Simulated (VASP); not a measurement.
CoSi2: single point with LDA

Crystal: CoSi2.

```
Co Si
1.0
     3.78726    0.00000    0.00000
     1.89363    3.27987    0.00000
     1.89363    1.09329    3.09229
Co Si
1 2
Direct
  0.00000 0.00000 0.00000
  0.25000 0.25000 0.25000
  0.75000 0.75000 0.75000
```

* Program: VASP 6.6.1
* Task: single point
* Functional: LDA
* Potentials or basis: VASP PAW LDA potentials, release 64 (Co, Si)
* Cutoff: 600 eV
* k mesh: 9 × 9 × 9
* Occupations: methfessel-paxton, width 0.1 eV
* Spin: collinear spin, ferromagnetic start
* Starting moments: [2.5, 0.0, 0.0] μB

The pressure is -8.2 GPa, the net moment is 0.00 μB per cell and the valence electrons inside the program's atomic spheres are Co 8.88; Si 1.60.

Levels at points of the mesh, in eV from the Fermi level:
Spin up:
| k point | band 7 | band 8 | band 9 | band 10 | band 11 | band 12 |
| --- | --- | --- | --- | --- | --- | --- |
| (0.00, 0.00, 0.00) | 0.72 | 3.46 | 3.46 | 3.46 | 3.52 | 3.52 |
Spin down:
| k point | band 7 | band 8 | band 9 | band 10 | band 11 | band 12 |
| --- | --- | --- | --- | --- | --- | --- |
| (0.00, 0.00, 0.00) | 0.72 | 3.46 | 3.46 | 3.46 | 3.52 | 3.52 |

Run time: 59 s on 1 thread of Intel Xeon 8481C, with other jobs on the host, peak memory 0.19 GiB.

Caveat: the cell stands under tension; the moments typed at the start vanished in this run.
